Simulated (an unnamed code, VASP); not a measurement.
## ZnS: VASP beside the unnamed code

```
Zn S
1.0
     0.00000    2.70343    2.70343
     2.70343    0.00000    2.70343
     2.70343    2.70343    0.00000
Zn S
1 1
Direct
  0.00000 0.00000 0.00000
  0.75000 0.75000 0.75000
```

Alike in both runs: task single point; functional PBE; k mesh 10 × 10 × 10; no spin polarisation.

|  | VASP | unnamed code |
| --- | --- | --- |
| version | VASP 6.6.1 | unnamed code |
| potentials or method | VASP PAW PBE potentials, release 64 (Zn, S) | scalar-relativistic, plane waves, PAW |
| plane-wave cutoff (eV) | 520 | 420 |
| occupations | gaussian, width 0.01 eV | fixed |
| valence electrons in the cell | 18 | 18 |

```tsv
	VASP	unnamed code	unnamed code less VASP
gap on the k mesh at the Fermi level (eV)	2.11	2.10	-0.005
least direct gap on the mesh (eV)	2.11	2.10	-0.005
pressure (GPa)	1.6	1.5	-0.16
```

How long it took:

- unnamed code: 0.97 s of wall time on 1 thread of an AMD EPYC 9R45 (Zen 5), started by `dft run input.yaml --threads 1 --pin off --max-ram 3072MiB --backend cpu --events-out ev --progress --plain --runs-dir out`.

Each run was timed once on a shared host, so it is rough. A run may also have computed things that aren't shown. The unnamed code was a development build. These times show the scale of the cost.
